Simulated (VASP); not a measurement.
# CaO (P4_2/nmc) in VASP: single point with PBE

Aim: the single point of CaO with PBE.

All numbers are computed with VASP 6.6.1; they aren't measurements. Logs are shortened: lines on timing, memory, paths and dates and some standing lists are left out, and cuts for length are marked.

### Step 1. The cell of the first run

Symmetry: P4_2/nmc, No. 137, tetragonal system. Conventional cell: a = 6.485 Å, b = 6.485 Å, c = 5.581 Å, α = 90.00°, β = 90.00°, γ = 90.00°. Within 3.3 Å of Ca (site symmetry m) lie 6 O at 2.31 to 3.27 Å and 6 Ca at 3.22 to 3.28 Å. O (site symmetry m) has 6 Ca at 2.31 to 3.27 Å and 6 O at 3.22 to 3.28 Å within 3.3 Å.

The cell was generated, and may not be a known phase.

### Step 2. Single point, PBE

File INCAR:

```
  ALGO = Normal
  EDIFF = 1E-6
  ENCUT = 520
  GGA = PE
  ISIF = 2
  ISMEAR = 0
  LASPH = T
  LCHARG = F
  LREAL = Auto
  LWAVE = F
  NBANDS = 78
  NELM = 100
  PREC = Accurate
  SIGMA = 0.1
```

File KPOINTS:

```
k-points
0
Gamma
  4 4 4
```

File POSCAR:

```
CaO
1.0
    6.4847520700      0.0000000000      0.0000000000
    0.0000000000      6.4847520700      0.0000000000
    0.0000000000      0.0000000000      5.5808307000
Ca O
8 8
Direct
    0.5000000000      0.7519741000      0.7927072700
    0.7480259000      0.0000000000      0.2927072700
    0.0000000000      0.7480259000      0.7072927300
    0.7519741000      0.5000000000      0.2072927300
    0.5000000000      0.2480259000      0.7927072700
    0.2519741000      0.0000000000      0.2927072700
    0.0000000000      0.2519741000      0.7072927300
    0.2480259000      0.5000000000      0.2072927300
    0.0000000000      0.7480259000      0.2927072700
    0.7519741000      0.5000000000      0.7927072700
    0.5000000000      0.7519741000      0.2072927300
    0.7480259000      0.0000000000      0.7072927300
    0.0000000000      0.2519741000      0.2927072700
    0.2480259000      0.5000000000      0.7927072700
    0.5000000000      0.2480259000      0.2072927300
    0.2519741000      0.0000000000      0.7072927300
```

Potentials or basis: VASP PAW PBE potentials, release 64 (Ca_sv, O).

Launch:

```sh
cat potpaw_PBE.64/Ca_sv/POTCAR potpaw_PBE.64/O/POTCAR > POTCAR
mpirun -np 1 vasp_std > vasp.out
```

OUTCAR:

```text
EDIFF = 1E-6
   ENCUT = 520
   GGA = PE
   ISIF = 2
   ISMEAR = 0
   LASPH = T
   LREAL = Auto
   NELM = 100
   PREC = Accurate

 ion  position               nearest neighbor table
   1  0.500  0.752  0.793-  10 2.31  14 2.31  11 2.31  12 2.32  16 2.32
   2  0.748  0.000  0.293-   9 2.31  13 2.31  12 2.31  11 2.32  15 2.32
   3  0.000  0.748  0.707-  12 2.31  16 2.31   9 2.31  14 2.32  10 2.32
   4  0.752  0.500  0.207-  11 2.31  15 2.31  10 2.31  13 2.32   9 2.32
   5  0.500  0.248  0.793-  10 2.31  14 2.31  15 2.31  12 2.32  16 2.32
   6  0.252  0.000  0.293-   9 2.31  13 2.31  16 2.31  15 2.32  11 2.32
[... 8 lines left out ...]
  15  0.500  0.248  0.207-   4 2.31   8 2.31   5 2.31   6 2.32   2 2.32
  16  0.252  0.000  0.707-   3 2.31   7 2.31   6 2.31   1 2.32   5 2.32

  LATTYP: Found a simple tetragonal cell.
 ALAT       =     6.4847520700
 C/A-ratio  =     0.8606081836

  Lattice vectors:

 A1 = (   6.4847520700,   0.0000000000,   0.0000000000)
 A2 = (   0.0000000000,   6.4847520700,   0.0000000000)
 A3 = (   0.0000000000,   0.0000000000,   5.5808307000)

Analysis of symmetry for initial positions (statically):
=====================================================================
 Subroutine PRICEL returns:
 Original cell was already a primitive cell.

 Routine SETGRP: Setting up the symmetry group for a
 simple tetragonal supercell.

 Subroutine GETGRP returns: Found 16 space group operations
 (whereof  8 operations were pure point group operations)
 out of a pool of 16 trial point group operations.

The static configuration has the point symmetry D_2d.
 The point group associated with its full space group is D_4h.

Analysis of symmetry for dynamics (positions and initial velocities):
=====================================================================
 Subroutine PRICEL returns:
 Original cell was already a primitive cell.

 Routine SETGRP: Setting up the symmetry group for a
 simple tetragonal supercell.

 Subroutine GETGRP returns: Found 16 space group operations
 (whereof  8 operations were pure point group operations)
 out of a pool of 16 trial point group operations.

The dynamic configuration has the point symmetry D_2d.
 The point group associated with its full space group is D_4h.

 Subroutine INISYM returns: Found 16 space group operations
 (whereof  8 operations are pure point group operations),
 and found     1 'primitive' translations

----------------------------------------------------------------------------------------

                                     Primitive cell

  volume of cell :     234.6851

  direct lattice vectors                    reciprocal lattice vectors
     6.484752070  0.000000000  0.000000000     0.154207900  0.000000000  0.000000000
     0.000000000  6.484752070  0.000000000     0.000000000  0.154207900  0.000000000
     0.000000000  0.000000000  5.580830700     0.000000000  0.000000000  0.179184794

  length of vectors
     6.484752070  6.484752070  5.580830700     0.154207900  0.154207900  0.179184794

  position of ions in fractional coordinates (direct lattice)
     0.500000000  0.751974100  0.792707270
     0.748025900  0.000000000  0.292707270
     0.000000000  0.748025900  0.707292730
     0.751974100  0.500000000  0.207292730
     0.500000000  0.248025900  0.792707270
     0.251974100  0.000000000  0.292707270
[... 8 lines left out ...]
     0.500000000  0.248025900  0.207292730
     0.251974100  0.000000000  0.707292730

  ion indices of the primitive-cell ions
   primitive index   ion index
                 1           1
                 2           2
                 3           3
                 4           4
                 5           5
                 6           6
[... 8 lines left out ...]
                15          15
                16          16

----------------------------------------------------------------------------------------

 KPOINTS: k-points

Automatic generation of k-mesh.
 Grid dimensions read from file:
 generate k-points for:    4    4    4

 Generating k-lattice:

  Cartesian coordinates                     Fractional coordinates (reciprocal lattice)
     0.038551975  0.000000000  0.000000000     0.250000000  0.000000000  0.000000000
     0.000000000  0.038551975  0.000000000     0.000000000  0.250000000  0.000000000
     0.000000000  0.000000000  0.044796199     0.000000000  0.000000000  0.250000000

  Length of vectors
     0.038551975  0.038551975  0.044796199

  Shift w.r.t. Gamma in fractional coordinates (k-lattice)
     0.000000000  0.000000000  0.000000000

 Subroutine IBZKPT returns following result:
 ===========================================

 Found     18 irreducible k-points:

 Following reciprocal coordinates:
            Coordinates               Weight
  0.000000  0.000000  0.000000      1.000000
  0.250000  0.000000  0.000000      4.000000
  0.500000  0.000000  0.000000      2.000000
  0.250000  0.250000  0.000000      4.000000
  0.500000  0.250000  0.000000      4.000000
  0.500000  0.500000  0.000000      1.000000
[... 10 lines left out ...]
  0.500000  0.250000  0.500000      4.000000
  0.500000  0.500000  0.500000      1.000000
   k-points           NKPTS =     18   k-points in BZ     NKDIM =     18   number of bands    NBANDS=     78
   number of dos      NEDOS =    301   number of ions     NIONS =     16
   total plane-waves  NPLWV =  96768
   dimension x,y,z NGX =    48 NGY =   48 NGZ =   42
   dimension x,y,z NGXF=    96 NGYF=   96 NGZF=   84
   ions per type =               8   8
   NGX,Y,Z   is equivalent  to a cutoff of  12.31, 12.31, 12.51 a.u.
   NGXF,Y,Z  is equivalent  to a cutoff of  24.61, 24.61, 25.02 a.u.
 SYSTEM =  unknown system
   PREC   = accura    normal or accurate (medium, high low for compatibility)
   ISTART =      0    job   : 0-new  1-cont  2-samecut
   ICHARG =      2    charge: 1-file 2-atom 10-const
   ISPIN  =      1    spin polarized calculation?
   LNONCOLLINEAR =      F non collinear calculations
   LSORBIT =      F    spin-orbit coupling
   LASPH  =      T    aspherical Exc in radial PAW
   ENCUT  =  520.0 eV  38.22 Ry    6.18 a.u.  12.06 12.06 10.38*2*pi/ulx,y,z
   NELM   =    100;   NELMIN=  2; NELMDL= -5     # of ELM steps
   EDIFF  = 0.1E-05   stopping-criterion for ELM
   LREAL  =      T    real-space projection
   EDIFFG = 0.1E-04   stopping-criterion for IOM
   NSW    =      0    number of steps for IOM
   IBRION =     -1    ionic relax: 0-MD 1-quasi-New 2-CG
   NFREE  =      0    steps in history (QN), initial steepest desc. (CG)
   ISIF   =      2    stress and relaxation
   ISYM   =      2    0-nonsym 1-usesym 2-fastsym
   POTIM  = 0.5000    time-step for ionic-motion
   TEBEG  =    0.0;   TEEND  =   0.0 temperature during run
   PSTRESS=    0.0 pullay stress
   NELECT =     128.0000    total number of electrons
   NUPDOWN=      -1.0000    fix difference up-down
   EMIN   =  10.00;   EMAX   =-10.00  energy-range for DOS
   EFERMI =   0.00;   METHOD = LEGACY
   ISMEAR =     0;   SIGMA  =   0.10  broadening in eV -4-tet -1-fermi 0-gaus
   EFERMI_NEDOS =   21; number of points for ismear=-14 and -15
   IALGO  =     38    algorithm
   IMIX   =      4    mixing-type and parameters
     AMIX     =   0.40;   BMIX     =  1.00
     AMIX_MAG =   1.60;   BMIX_MAG =  1.00
  volume/ion in A,a.u.               =      14.67        98.98
  Fermi-wavevector in a.u.,A,eV,Ry     =   1.337569  2.527639 24.342069  1.789092
  Thomas-Fermi vector in A             =   2.466108
   LORBIT       =      0    0 simple, 1 ext, 2 COOP (PROOUT), +10 PAW based schemes
   GGA     = PE    functional components
   LHFCALC =     F    Hartree Fock is set to
   AEXX    =    0.0000 exact exchange contribution
   IVDW    =     0    specifies the selected vdW correction
   LEPSILON=     F    determine dielectric tensor
   LRPA    =     F    only Hartree local field effects (RPA)
 non-spin polarized calculation
 Gauss-broadening in eV      SIGMA  =   0.10
  energy-cutoff  :      520.00
  volume of cell :      234.69
 maximum number of plane-waves:      6356
   NGX = 25   NGY = 25   NGZ = 21

 number of electron     127.9999989 magnetization

 Free energy of the ion-electron system (eV)
  ---------------------------------------------------
  ext. energy  EPLUGINS =         0.00000000
  ---------------------------------------------------
  free energy    TOTEN  =      -100.57370597 eV

  energy without entropy =     -100.57370597  energy(sigma->0) =     -100.57370597

 E-fermi :   2.4799     XC(G=0): -10.0875

 val. band max:        1.9683789729   @ k =   0.0000   0.0000   0.0000
 cond. band min:       5.4274601740   @ k =   0.0000   0.0000   0.0000
 fundamental gap:      3.4590812011
 Fermi energy:         2.4798622345

 k-point     1 :       0.0000    0.0000    0.0000
  band No.  band energies     occupation
      1     -35.5587      2.00000
      2     -35.4671      2.00000
      3     -35.4649      2.00000
      4     -35.4508      2.00000
      5     -35.4508      2.00000
      6     -35.4462      2.00000
[... 68 lines left out ...]
     75       8.5247      0.00000
     76       8.5738      0.00000

 k-point     2 :       0.2500    0.0000    0.0000
  band No.  band energies     occupation
      1     -35.5468      2.00000
      2     -35.4819      2.00000
      3     -35.4602      2.00000
      4     -35.4532      2.00000
      5     -35.4438      2.00000
      6     -35.4383      2.00000
[... 68 lines left out ...]
     75       8.6538      0.00000
     76       8.7026      0.00000

 k-point     3 :       0.5000    0.0000    0.0000
  band No.  band energies     occupation
      1     -35.5165      2.00000
      2     -35.5165      2.00000
      3     -35.4514      2.00000
      4     -35.4514      2.00000
      5     -35.4277      2.00000
      6     -35.4277      2.00000
[... 1174 lines left out ...]
     75       8.8353      0.00000
     76       8.8354      0.00000

 k-point    18 :       0.5000    0.5000    0.5000
  band No.  band energies     occupation
      1     -35.4785      2.00000
      2     -35.4785      2.00000
      3     -35.4576      2.00000
      4     -35.4576      2.00000
      5     -35.4576      2.00000
      6     -35.4576      2.00000
[... 68 lines left out ...]
     75       8.8268      0.00000
     76       8.8268      0.00000
 [bands above 76 left out]

------------------------ aborting loop because EDIFF is reached ----------------------------------------

  FORCE on cell =-STRESS in cart. coord.  units (eV):
  Direction    XX          YY          ZZ          XY          YZ          ZX
  --------------------------------------------------------------------------------------
  -------------------------------------------------------------------------------------
  Total       12.9139805     12.9139805      0.4308317      0.0000000      0.0000000      0.0000000
  in kB       88.1627456     88.1627456      2.9412548      0.0000000      0.0000000      0.0000000
  external PRESSURE =      59.7555820 kB  Pullay stress =       0.0000000 kB

 VOLUME and BASIS-vectors are now :
 -----------------------------------------------------------------------------
  energy-cutoff  :      520.00
  volume of cell :      234.69
      direct lattice vectors                 reciprocal lattice vectors
     6.484752070  0.000000000  0.000000000     0.154207900  0.000000000  0.000000000
     0.000000000  6.484752070  0.000000000     0.000000000  0.154207900  0.000000000
     0.000000000  0.000000000  5.580830700     0.000000000  0.000000000  0.179184794

 POSITION                                       TOTAL-FORCE (eV/Angst)
 -----------------------------------------------------------------------------------
      3.24238      4.87637      4.42397        -0.000000      0.136305     -0.314061
      4.85076      0.00000      1.63355        -0.136305      0.000000     -0.314061
      0.00000      4.85076      3.94728        -0.000000     -0.136305      0.314061
      4.87637      3.24238      1.15687         0.136305      0.000000      0.314061
      3.24238      1.60839      4.42397        -0.000000     -0.136305     -0.314061
      1.63399      0.00000      1.63355         0.136305      0.000000     -0.314061
[... 8 lines left out ...]
      3.24238      1.60839      1.15687        -0.000000     -0.035085      0.154144
      1.63399      0.00000      3.94728         0.035085      0.000000      0.154144
 -----------------------------------------------------------------------------------
    total drift:                                0.000000      0.000000      0.000000

  FREE ENERGIE OF THE ION-ELECTRON SYSTEM (eV)
  ---------------------------------------------------
  free  energy   TOTEN  =      -100.5737059695 eV

  energy  without entropy=     -100.5737059695  energy(sigma->0) =     -100.57370597
```

Wall time 4 min (1 thread of Intel Xeon 6975P-C (Granite Rapids), shared host); peak memory 0.42 GiB.

Results:

```
Free energy            : -100.5737 eV
Pressure               : 6.0 GPa
Largest force          : 0.342 eV/Å
Band gap on the k mesh : 3.46 eV
```

Forces on the atoms (eV/Å):
```
Ca   0.000  0.136 -0.314
Ca  -0.136  0.000 -0.314
Ca   0.000 -0.136  0.314
Ca   0.136  0.000  0.314
Ca   0.000 -0.136 -0.314
Ca   0.136  0.000 -0.314
Ca   0.000  0.136  0.314
Ca  -0.136  0.000  0.314
O    0.000 -0.035 -0.154
O    0.035  0.000 -0.154
O    0.000  0.035  0.154
O   -0.035  0.000  0.154
O    0.000  0.035 -0.154
O   -0.035  0.000 -0.154
O    0.000 -0.035  0.154
O    0.035  0.000  0.154
```

Stress tensor (GPa, compression positive):
```
8.82 0.00 0.00
0.00 8.82 0.00
0.00 0.00 0.29
```

Caveat: the stress differs along the axes, from 0 to 9 GPa. A k mesh can miss the band edges.
